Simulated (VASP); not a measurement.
# C in VASP: single point with PBEsol+D3(BJ)

Aim: the single point of C with PBEsol+D3(BJ).

Program: VASP 6.6.1. These are calculated values, not measurements. Logs are shortened: lines on timing, memory, paths and dates and some standing lists are left out, and cuts for length are marked.

### Step 1. The cell of the first run

The cell holds a slab with vacuum, 8 atoms: a = 4.935 Å, b = 4.935 Å, c = 21.420 Å, α = 90.00°, β = 90.00°, γ = 120.00°.

### Step 2. Single point, PBEsol+D3(BJ)

INCAR reads:

```
PREC = Accurate ; ENCUT = 520
EDIFF = 1E-6 ; ISMEAR = 0
SIGMA = 0.04 ; LREAL = False
LASPH = True ; NELM = 120
ALGO = Normal ; ISIF = 2
LWAVE = False ; LCHARG = False
LDIPOL = True ; IDIPOL = 3
DIPOL = 0.5 0.5 0.632 ; GGA = PS
IVDW = 12 ; NBANDS = 26
GGA_COMPAT = False ; NELMDL = -8
```

KPOINTS reads:

```
Automatic mesh
0
Gamma
  9 9 1
```

POSCAR reads:

```
C
1.0
   -0.0000000284      4.9352516819      0.0000000000
   -4.2740533164     -2.4676258655      0.0000000000
    0.0000000000      0.0000000000     21.4196885984
C
8
Direct
    0.8341201514      0.3348241815      0.6304272600
    0.8340373634      0.8325465152      0.6304272600
    0.3333333333      0.3333333333      0.6355726476
    0.3318424851      0.8326293032      0.6304272600
    0.0014908482      0.1674534848      0.6304272600
    0.0000000000      0.6666666667      0.6355726476
    0.4992131819      0.1673706968      0.6304272600
    0.4992959699      0.6651758185      0.6304272600
```

Potentials or basis: VASP PAW PBE potentials, release 64 (C).

On the command line:

```
> cat potpaw_PBE.64/C/POTCAR > POTCAR
> mpirun -np 1 vasp_std > vasp.out
```

OUTCAR:

```text
PREC = Accurate
   ENCUT = 520
   EDIFF = 1E-6
   ISMEAR = 0
   LREAL = False
   LASPH = True
   NELM = 120
   ISIF = 2
   GGA = PS
   IVDW = 12
   NELMDL = -8
 IVDW          = 12

 ion  position               nearest neighbor table
   1  0.834  0.335  0.630-   6 1.42   5 1.43   7 1.43
   2  0.834  0.833  0.630-   6 1.42   8 1.43   5 1.43
   3  0.333  0.333  0.636-   7 1.42   5 1.42   8 1.42
   4  0.332  0.833  0.630-   6 1.42   7 1.43   8 1.43
   5  0.001  0.167  0.630-   3 1.42   1 1.43   2 1.43
   6  0.000  0.667  0.636-   2 1.42   4 1.42   1 1.42
   7  0.499  0.167  0.630-   3 1.42   4 1.43   1 1.43
   8  0.499  0.665  0.630-   3 1.42   2 1.43   4 1.43

  LATTYP: Found a hexagonal cell.
 ALAT       =     4.9352516819
 C/A-ratio  =     4.3401410868

  Lattice vectors:

 A1 = (  -0.0000000284,   4.9352516819,   0.0000000000)
 A2 = (  -4.2740533164,  -2.4676258655,   0.0000000000)
 A3 = (   0.0000000000,   0.0000000000,  21.4196885984)

Analysis of symmetry for initial positions (statically):
=====================================================================
 Subroutine PRICEL returns:
 Original cell was already a primitive cell.

 Routine SETGRP: Setting up the symmetry group for a
 hexagonal supercell.

 Subroutine GETGRP returns: Found  6 space group operations
 (whereof  2 operations were pure point group operations)
 out of a pool of 24 trial point group operations.

The static configuration has the point symmetry C_1h.
 The point group associated with its full space group is C_3v.

Analysis of symmetry for dynamics (positions and initial velocities):
=====================================================================
 Subroutine PRICEL returns:
 Original cell was already a primitive cell.

 Routine SETGRP: Setting up the symmetry group for a
 hexagonal supercell.

 Subroutine GETGRP returns: Found  6 space group operations
 (whereof  2 operations were pure point group operations)
 out of a pool of 24 trial point group operations.

The dynamic configuration has the point symmetry C_1h.
 The point group associated with its full space group is C_3v.

 Subroutine INISYM returns: Found  6 space group operations
 (whereof  2 operations are pure point group operations),
 and found     1 'primitive' translations

----------------------------------------------------------------------------------------

                                     Primitive cell

  volume of cell :     451.8168

  direct lattice vectors                    reciprocal lattice vectors
[... 100 lines left out ...]
   EFERMI =   0.00;   METHOD = LEGACY
   ISMEAR =     0;   SIGMA  =   0.04  broadening in eV -4-tet -1-fermi 0-gaus
   EFERMI_NEDOS =   21; number of points for ismear=-14 and -15
   IALGO  =     38    algorithm
   IMIX   =      4    mixing-type and parameters
     AMIX     =   0.40;   BMIX     =  1.00
     AMIX_MAG =   1.60;   BMIX_MAG =  1.00
  volume/ion in A,a.u.               =      56.48       381.13
  Fermi-wavevector in a.u.,A,eV,Ry     =   0.677336  1.279979  6.242132  0.458784
  Thomas-Fermi vector in A             =   1.754914
   LORBIT       =      0    0 simple, 1 ext, 2 COOP (PROOUT), +10 PAW based schemes
   GGA     = PS    functional components
   LHFCALC =     F    Hartree Fock is set to
   AEXX    =    0.0000 exact exchange contribution
   IVDW    =    12    specifies the selected vdW correction
   LEPSILON=     F    determine dielectric tensor
   LRPA    =     F    only Hartree local field effects (RPA)
 non-spin polarized calculation
 Gauss-broadening in eV      SIGMA  =   0.04
  energy-cutoff  :      520.00
  volume of cell :      451.82
 maximum number of plane-waves:     12194
 NGX is ok and might be reduce to    40

 dipolmoment           0.000000      0.000000      0.000002 electrons x Angstroem

 number of electron      32.0000000 magnetization

 dipolmoment           0.000000      0.000000     -0.000030 electrons x Angstroem

 Free energy of the ion-electron system (eV)
  ---------------------------------------------------
  ext. energy  EPLUGINS =         0.00000000
  ---------------------------------------------------
  free energy    TOTEN  =       -76.95693383 eV

  energy without entropy =      -76.95581938  energy(sigma->0) =      -76.95637660

 E-fermi :  -2.9400     XC(G=0):  -2.0298

 val. band max:       -2.9399886047   @ k =   0.3333   0.3333   0.0000
 cond. band min:      -2.9399885322   @ k =   0.3333   0.3333   0.0000
 fundamental gap:      0.0000000724
 Fermi energy:        -2.9399885685

 k-point     1 :       0.0000    0.0000    0.0000
  band No.  band energies     occupation
      1     -22.3839      2.00000
      2     -17.1949      2.00000
      3     -17.0748      2.00000
      4     -17.0748      2.00000
      5     -16.1487      2.00000
      6     -16.1487      2.00000
[... 337 lines left out ...]
     25       3.9676      0.00000
     26       3.9676      0.00000

------------------------ aborting loop because EDIFF is reached ----------------------------------------

 vacuum level on the upper side and lower side of the slab       (xc-potential included)        -0.156        -0.155

 Edisp (eV)   -0.39250

 E8    (eV) :    -0.2019

  FORCE on cell =-STRESS in cart. coord.  units (eV):
  Direction    XX          YY          ZZ          XY          YZ          ZX
  --------------------------------------------------------------------------------------
  -------------------------------------------------------------------------------------
  Total      -1.92819    -1.92819    -0.36043     0.00000    -0.00000     0.00000
  in kB      -6.83752    -6.83752    -1.27811     0.00000    -0.00000     0.00000
  external pressure =       -4.98 kB  Pullay stress =        0.00 kB

 VOLUME and BASIS-vectors are now :
 -----------------------------------------------------------------------------
  energy-cutoff  :      520.00
  volume of cell :      451.82
      direct lattice vectors                 reciprocal lattice vectors
    -0.000000028  4.935251682  0.000000000    -0.116984971  0.202623911  0.000000000
    -4.274053316 -2.467625866  0.000000000    -0.233969940 -0.000000001  0.000000000
     0.000000000  0.000000000 21.419688598     0.000000000  0.000000000  0.046686020

 POSITION                                       TOTAL-FORCE (eV/Angst)
 -----------------------------------------------------------------------------------
     -1.43106      3.29037     13.50356         0.421995     -0.016773      0.481174
     -3.55835      2.06177     13.50356        -0.225524     -0.357071      0.481174
     -1.42468      0.82254     13.61377        -0.000000      0.000000     -1.443522
     -3.55870     -0.41689     13.50356        -0.196471      0.373845      0.481174
     -0.71571     -0.40585     13.50356         0.225524     -0.357071      0.481174
     -2.84937     -1.64508     13.61377         0.000000     -0.000000     -1.443522
     -0.71535      2.05073     13.50356         0.196471      0.373845      0.481174
     -2.84300      0.82275     13.50356        -0.421995     -0.016773      0.481174
 -----------------------------------------------------------------------------------
    total drift:                                0.000006     -0.000052      0.000174

  FREE ENERGIE OF THE ION-ELECTRON SYSTEM (eV)
  ---------------------------------------------------
  free  energy   TOTEN  =       -77.3494310321 eV

  energy  without entropy=      -77.3483165835  energy(sigma->0) =      -77.34887381

 vacuum level on the upper side and lower side of the slab         1.259         1.259
```

OSZICAR:

```text
N       E                     dE             d eps       ncg     rms          rms(c)
DAV:   1     0.264267801275E+03    0.26427E+03   -0.11178E+04   688   0.877E+02
DAV:   2    -0.359864113309E+02   -0.30025E+03   -0.28627E+03  1038   0.207E+02
DAV:   3    -0.804616365534E+02   -0.44475E+02   -0.44240E+02   710   0.905E+01
DAV:   4    -0.818458130832E+02   -0.13842E+01   -0.13767E+01   812   0.203E+01
[... 14 lines left out ...]
DAV:  19    -0.769568438752E+02   -0.18977E-03   -0.88855E-06   642   0.105E-02    0.209E-03
DAV:  20    -0.769569110973E+02   -0.67222E-04   -0.29199E-06   618   0.540E-03    0.774E-04
DAV:  21    -0.769569294021E+02   -0.18305E-04   -0.21848E-07   502   0.193E-03    0.252E-04
DAV:  22    -0.769569328429E+02   -0.34408E-05   -0.55740E-08   476   0.907E-04    0.204E-04
DAV:  23    -0.769569338262E+02   -0.98330E-06   -0.14407E-08   490   0.548E-04
   1 F= -.77349431E+02 E0= -.77348874E+02  d E =-.111445E-02
```

Run time: 2.5 min. Hardware: 1 thread of Intel Xeon 8481C, shared host; peak memory 0.58 GiB.

What came out:

```
Free energy                : -77.3494 eV
Largest force              : 1.444 eV/Å
Band gap on the k mesh     : zero (filled and empty bands touch)
Dispersion energy per atom : -0.049 eV
```

Forces in eV/Å, atoms in the order of the input:
```
C    0.422 -0.017  0.481
C   -0.226 -0.357  0.481
C    0.000  0.000 -1.444
C   -0.196  0.374  0.481
C    0.226 -0.357  0.481
C    0.000  0.000 -1.444
C    0.196  0.374  0.481
C   -0.422 -0.017  0.481
```

Caveat: the PAW data sets were made with another functional, which shifts forces and pressure a little.
